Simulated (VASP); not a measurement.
# SrLuI5 (P4/mmm) in VASP: settings compared

Aim: see how the results for SrLuI5 move with the level of theory and the settings. Levels: PBEsol, r2SCAN+rVV10. Tasks: single point.

Program: VASP 6.6.1. These are calculated values, not measurements. Logs are shortened: lines on timing, memory, paths and dates and some standing lists are left out, and cuts for length are marked.

## (1) The cell of the first run

It takes space group P4/mmm (No. 123, tetragonal). The conventional cell has a = 5.233 Å, b = 5.233 Å, c = 8.966 Å, α = 90.00°, β = 90.00°, γ = 90.00°. Sr (site symmetry 4/mmm) has 12 I at 3.70 to 3.75 Å within 4.9 Å. Lu (site symmetry 4/mmm) has 8 I at 3.17 Å within 4.2 Å. Within 4.2 Å of I (site symmetry 2mm) lie 2 Lu at 3.17 Å and 7 I at 3.59 to 3.75 Å and 2 Sr at 3.75 Å. I (site symmetry 4/mmm) has 4 Sr at 3.70 Å and 8 I at 3.75 Å and 2 Lu at 4.48 Å within 4.9 Å.

## (2) Single point, PBEsol

INCAR

```
SYSTEM = SrLuI5
PREC = Accurate
ENCUT = 520
EDIFF = 1E-6
ISMEAR = -1
SIGMA = 0.03
LREAL = .False.
LASPH = .True.
NELM = 100
ALGO = Normal
ISIF = 2
LWAVE = .False.
LCHARG = .False.
GGA = PS
NBANDS = 44
```

KPOINTS

```
Automatic mesh
0
Gamma
  4 4 2
  0 0 0
```

POSCAR

```
SrLuI5
1.0
    5.2333457063      0.0000000000      0.0000000000
    0.0000000000      5.2333457063      0.0000000000
    0.0000000000      0.0000000000      8.9661226482
Sr Lu I
1 1 5
Direct
    0.5000000000      0.5000000000      0.0000000000
    0.0000000000      0.0000000000      0.5000000000
    0.0000000000      0.5000000000      0.2997609609
    0.0000000000      0.5000000000      0.7002390391
    0.5000000000      0.0000000000      0.2997609609
    0.5000000000      0.0000000000      0.7002390391
    0.0000000000      0.0000000000      0.0000000000
```

Potentials or basis: VASP PAW PBE potentials, release 64 (Sr_sv, Lu, I).

Run with:

```console
$ cat potpaw_PBE.64/Sr_sv/POTCAR potpaw_PBE.64/Lu/POTCAR potpaw_PBE.64/I/POTCAR > POTCAR
$ mpirun -np 1 vasp_std > vasp.out
```

OUTCAR:

```text
SYSTEM = SrLuI5
   PREC = Accurate
   ENCUT = 520
   EDIFF = 1E-6
   ISMEAR = -1
   LREAL = .False.
   LASPH = .True.
   NELM = 100
   ISIF = 2
   GGA = PS

 ion  position               nearest neighbor table
   1  0.500  0.500  0.000-   7 3.70   7 3.70   7 3.70   7 3.70   3 3.75   5 3.75   6 3.75   4 3.75
                             3 3.75   4 3.75   5 3.75   6 3.75
   2  0.000  0.000  0.500-   3 3.17   4 3.17   5 3.17   6 3.17   3 3.17   4 3.17   5 3.17   6 3.17

   3  0.000  0.500  0.300-   2 3.17   2 3.17   1 3.75   1 3.75
   4  0.000  0.500  0.700-   2 3.17   2 3.17   1 3.75   1 3.75
   5  0.500  0.000  0.300-   2 3.17   2 3.17   1 3.75   1 3.75
   6  0.500  0.000  0.700-   2 3.17   2 3.17   1 3.75   1 3.75
   7  0.000  0.000  0.000-   1 3.70   1 3.70   1 3.70   1 3.70

  LATTYP: Found a simple tetragonal cell.
 ALAT       =     5.2333457063
 C/A-ratio  =     1.7132677930

  Lattice vectors:

 A1 = (   5.2333457063,   0.0000000000,   0.0000000000)
 A2 = (   0.0000000000,   5.2333457063,   0.0000000000)
 A3 = (   0.0000000000,   0.0000000000,   8.9661226482)

Analysis of symmetry for initial positions (statically):
=====================================================================
 Subroutine PRICEL returns:
 Original cell was already a primitive cell.

 Routine SETGRP: Setting up the symmetry group for a
 simple tetragonal supercell.

 Subroutine GETGRP returns: Found 16 space group operations
 (whereof 16 operations were pure point group operations)
 out of a pool of 16 trial point group operations.

The static configuration has the point symmetry D_4h.

Analysis of symmetry for dynamics (positions and initial velocities):
=====================================================================
 Subroutine PRICEL returns:
 Original cell was already a primitive cell.

 Routine SETGRP: Setting up the symmetry group for a
 simple tetragonal supercell.

 Subroutine GETGRP returns: Found 16 space group operations
 (whereof 16 operations were pure point group operations)
 out of a pool of 16 trial point group operations.

The dynamic configuration has the point symmetry D_4h.

 Subroutine INISYM returns: Found 16 space group operations
 (whereof 16 operations are pure point group operations),
 and found     1 'primitive' translations

[... 91 lines left out ...]
   EDIFF  = 0.1E-05   stopping-criterion for ELM
   LREAL  =      F    real-space projection
   EDIFFG = 0.1E-04   stopping-criterion for IOM
   NSW    =      0    number of steps for IOM
   IBRION =     -1    ionic relax: 0-MD 1-quasi-New 2-CG
   NFREE  =      0    steps in history (QN), initial steepest desc. (CG)
   ISIF   =      2    stress and relaxation
   ISYM   =      2    0-nonsym 1-usesym 2-fastsym
   POTIM  = 0.5000    time-step for ionic-motion
   TEBEG  =    0.0;   TEEND  =   0.0 temperature during run
   PSTRESS=    0.0 pullay stress
   NELECT =      70.0000    total number of electrons
   NUPDOWN=      -1.0000    fix difference up-down
   EMIN   =  10.00;   EMAX   =-10.00  energy-range for DOS
   EFERMI =   0.00;   METHOD = LEGACY
   ISMEAR =    -1;   SIGMA  =   0.03  broadening in eV -4-tet -1-fermi 0-gaus
   EFERMI_NEDOS =   21; number of points for ismear=-14 and -15
   IALGO  =     38    algorithm
   IMIX   =      4    mixing-type and parameters
     AMIX     =   0.40;   BMIX     =  1.00
     AMIX_MAG =   1.60;   BMIX_MAG =  1.00
  volume/ion in A,a.u.               =      35.08       236.73
  Fermi-wavevector in a.u.,A,eV,Ry     =   1.077423  2.036035 15.794198  1.160841
  Thomas-Fermi vector in A             =   2.213335
   LORBIT       =      0    0 simple, 1 ext, 2 COOP (PROOUT), +10 PAW based schemes
   GGA     = PS    functional components
   LHFCALC =     F    Hartree Fock is set to
   AEXX    =    0.0000 exact exchange contribution
   IVDW    =     0    specifies the selected vdW correction
   LEPSILON=     F    determine dielectric tensor
   LRPA    =     F    only Hartree local field effects (RPA)
 non-spin polarized calculation
  energy-cutoff  :      520.00
  volume of cell :      245.56
 maximum number of plane-waves:      6664
 NGX is ok and might be reduce to    40

 number of electron      69.9999993 magnetization

 Free energy of the ion-electron system (eV)
  ---------------------------------------------------
  ext. energy  EPLUGINS =         0.00000000
  ---------------------------------------------------
  free energy    TOTEN  =       -24.02397649 eV

  energy without entropy =      -24.02397637  energy(sigma->0) =      -24.02397643

 E-fermi :   4.5556     XC(G=0):  -9.0927

 val. band max:        4.1629952312   @ k =   0.5000   0.5000   0.0000
 cond. band min:       4.9451868612   @ k =   0.0000   0.0000   0.0000
 fundamental gap:      0.7821916300
 Fermi energy:         4.5556293192

 k-point     1 :       0.0000    0.0000    0.0000
  band No.  band energies     occupation
      1     -52.9957      2.00000
      2     -31.9811      2.00000
      3     -23.6256      2.00000
      4     -23.6003      2.00000
      5     -23.6003      2.00000
      6     -13.9312      2.00000
[... 553 lines left out ...]
     43       7.9416      0.00000
     44       7.9725      0.00000

------------------------ aborting loop because EDIFF is reached ----------------------------------------

  FORCE on cell =-STRESS in cart. coord.  units (eV):
  Direction    XX          YY          ZZ          XY          YZ          ZX
  --------------------------------------------------------------------------------------
  -------------------------------------------------------------------------------------
  Total        0.1407813      0.1407813      0.0783591      0.0000000      0.0000000      0.0000000
  in kB        0.9185271      0.9185271      0.5112540      0.0000000      0.0000000      0.0000000
  external PRESSURE =       0.7827694 kB  Pullay stress =       0.0000000 kB

 VOLUME and BASIS-vectors are now :
 -----------------------------------------------------------------------------
  energy-cutoff  :      520.00
  volume of cell :      245.56
      direct lattice vectors                 reciprocal lattice vectors
     5.233345706  0.000000000  0.000000000     0.191082351  0.000000000  0.000000000
     0.000000000  5.233345706  0.000000000     0.000000000  0.191082351  0.000000000
     0.000000000  0.000000000  8.966122648     0.000000000  0.000000000  0.111530930

 POSITION                                       TOTAL-FORCE (eV/Angst)
 -----------------------------------------------------------------------------------
      2.61667      2.61667      0.00000         0.000000      0.000000      0.000000
      0.00000      0.00000      4.48306         0.000000      0.000000      0.000000
      0.00000      2.61667      2.68769         0.000000      0.000000      0.002790
      0.00000      2.61667      6.27843        -0.000000     -0.000000     -0.002790
      2.61667      0.00000      2.68769         0.000000      0.000000      0.002790
      2.61667      0.00000      6.27843        -0.000000     -0.000000     -0.002790
      0.00000      0.00000      0.00000         0.000000      0.000000      0.000000
 -----------------------------------------------------------------------------------
    total drift:                               -0.000000     -0.000000      0.000000

  FREE ENERGIE OF THE ION-ELECTRON SYSTEM (eV)
  ---------------------------------------------------
  free  energy   TOTEN  =       -24.0239764919 eV

  energy  without entropy=      -24.0239763701  energy(sigma->0) =      -24.02397643
```

OSZICAR:

```text
N       E                     dE             d eps       ncg     rms          rms(c)
DAV:   1     0.560745648796E+03    0.56075E+03   -0.28041E+04  1556   0.305E+03
DAV:   2     0.607300121722E+02   -0.50002E+03   -0.47754E+03  1396   0.694E+02
DAV:   3    -0.172931393589E+02   -0.78023E+02   -0.76037E+02  1320   0.127E+02
DAV:   4    -0.241329846979E+02   -0.68398E+01   -0.67962E+01  1656   0.375E+01
DAV:   5    -0.245487977857E+02   -0.41581E+00   -0.41431E+00  1792   0.717E+00    0.128E+01
DAV:   6    -0.240701885869E+02    0.47861E+00   -0.10258E+00  1796   0.282E+01    0.772E+00
DAV:   7    -0.240323117841E+02    0.37877E-01   -0.10225E+00  1688   0.527E+00    0.172E+00
DAV:   8    -0.240226102391E+02    0.97015E-02   -0.19519E-01  1540   0.378E+00    0.557E-01
DAV:   9    -0.240232590339E+02   -0.64879E-03   -0.15221E-02  1560   0.119E+00    0.268E-01
DAV:  10    -0.240238812728E+02   -0.62224E-03   -0.27954E-03  1624   0.387E-01    0.104E-01
DAV:  11    -0.240239334406E+02   -0.52168E-04   -0.31364E-04  1576   0.105E-01    0.468E-02
DAV:  12    -0.240239771458E+02   -0.43705E-04   -0.15758E-04  1488   0.864E-02    0.177E-02
DAV:  13    -0.240239736423E+02    0.35035E-05   -0.30586E-05  1480   0.374E-02    0.564E-03
DAV:  14    -0.240239758919E+02   -0.22496E-05   -0.49218E-06  1208   0.953E-03    0.440E-03
DAV:  15    -0.240239764919E+02   -0.59994E-06   -0.68948E-07   992   0.488E-03
   1 F= -.24023976E+02 E0= -.24023976E+02  d E =-.121766E-06
```

Wall time 96 s (1 thread of Intel Xeon 6975P-C (Granite Rapids), shared host); peak memory 0.4 GiB.

What came out:

| Item | Value |
| --- | --- |
| Free energy | -24.0240 eV |
| Pressure | 0.1 GPa |
| Band gap on the k mesh | 0.78 eV (least direct gap 1.19 eV) |

Forces on the atoms (eV/Å):
```
Sr   0.000  0.000  0.000
Lu   0.000  0.000  0.000
I    0.000  0.000  0.003
I    0.000  0.000 -0.003
I    0.000  0.000  0.003
I    0.000  0.000 -0.003
I    0.000  0.000  0.000
```

Caveat: semilocal functionals underestimate gaps, and a narrow one can read as zero; the PAW data sets were made with another functional, which shifts forces and pressure a little; spin-orbit coupling is left out, which moves the levels of the heavy elements. A k mesh can miss the band edges.

## (3) Single point, r2SCAN+rVV10

This run uses another cell than the first one, of 36.23 Å³/atom.

POSCAR

```
SrLuI5
1.0
    5.2689405003      0.0000000000      0.0000000000
    0.0000000000      5.2689405003      0.0000000000
    0.0000000000      0.0000000000      9.1360032373
Sr Lu I
1 1 5
Direct
    0.5000000000      0.5000000000      0.0000000000
    0.0000000000      0.0000000000      0.5000000000
    0.0000000000      0.5000000000      0.3021147836
    0.0000000000      0.5000000000      0.6978852164
    0.5000000000      0.0000000000      0.3021147836
    0.5000000000      0.0000000000      0.6978852164
    0.0000000000      0.0000000000      0.0000000000
```

INCAR.step1

```
PREC = Accurate
ENCUT = 520
ISMEAR = -1
SIGMA = 0.03
LREAL = F
LASPH = T
NELM = 60
NBANDS = 44
GGA = PE
ALGO = Normal
EDIFF = 1E-4
LWAVE = T
LCHARG = F
```

INCAR.step2

```
PREC = Accurate
ENCUT = 520
EDIFF = 1E-6
ISMEAR = -1
SIGMA = 0.03
LREAL = F
LASPH = T
NELM = 60
ALGO = Normal
ISIF = 2
LWAVE = F
LCHARG = F
METAGGA = R2SCAN
LMIXTAU = T
LUSE_VDW = T
IVDW_NL = 2
BPARAM = 11.95
CPARAM = 0.0093
NBANDS = 44
ISTART = 1
```

KPOINTS

```
Automatic mesh
0
Gamma
  4 4 4
```

Potentials or basis: VASP PAW PBE potentials, release 64 (Sr_sv, Lu, I).

Run with:

```console
$ cat potpaw_PBE.64/Sr_sv/POTCAR potpaw_PBE.64/Lu/POTCAR potpaw_PBE.64/I/POTCAR > POTCAR
$ cp INCAR.step1 INCAR
$ mpirun -np 1 vasp_std > vasp.out
$ cp INCAR.step2 INCAR
$ mpirun -np 1 vasp_std > vasp.out
```

Wall time 8.6 min (1 thread of Intel Xeon 6975P-C (Granite Rapids), shared host); peak memory 0.88 GiB.

It converged, with:

```
Free energy            : -183.6394 eV
Pressure               : 0.3 GPa
Largest force          : 0.016 eV/Å
Band gap on the k mesh : 1.27 eV (least direct gap 1.68 eV)
```

Forces in eV/Å, atoms in the order of the input:
```
Sr   0.000  0.000  0.000
Lu   0.000  0.000  0.000
I    0.000  0.000 -0.016
I    0.000  0.000  0.016
I    0.000  0.000 -0.016
I    0.000  0.000  0.016
I    0.000  0.000  0.000
```

Levels at points of the mesh, in eV from the valence-band top:
| k point | band 31 | band 32 | band 33 | band 34 | band 35 | band 36 | band 37 | band 38 | band 39 | band 40 |
| --- | --- | --- | --- | --- | --- | --- | --- | --- | --- | --- |
| (0.00, 0.00, 0.00) | -0.98 | -0.98 | -0.96 | -0.96 | -0.58 | 1.27 | 2.26 | 2.58 | 2.75 | 3.40 |
| (0.50, 0.00, 0.00) | -2.08 | -1.90 | -1.84 | -1.74 | -0.26 | 2.20 | 2.86 | 3.52 | 3.76 | 3.84 |
| (0.50, 0.50, 0.00) | -1.58 | -1.11 | -0.46 | -0.33 | 0.00 | 1.68 | 2.02 | 3.26 | 3.26 | 3.69 |
| (0.00, 0.00, 0.50) | -1.42 | -1.05 | -1.05 | -0.91 | -0.91 | 1.74 | 2.28 | 3.14 | 3.38 | 3.53 |
| (0.50, 0.00, 0.50) | -2.09 | -1.94 | -1.67 | -1.11 | -0.81 | 2.39 | 2.68 | 3.49 | 3.89 | 4.42 |
| (0.50, 0.50, 0.50) | -0.72 | -0.72 | -0.48 | -0.29 | -0.05 | 2.35 | 2.44 | 3.09 | 3.50 | 3.50 |

Caveat: the PAW data sets were made with another functional, which shifts forces and pressure a little; spin-orbit coupling is left out, which moves the levels of the heavy elements. A k mesh can miss the band edges.
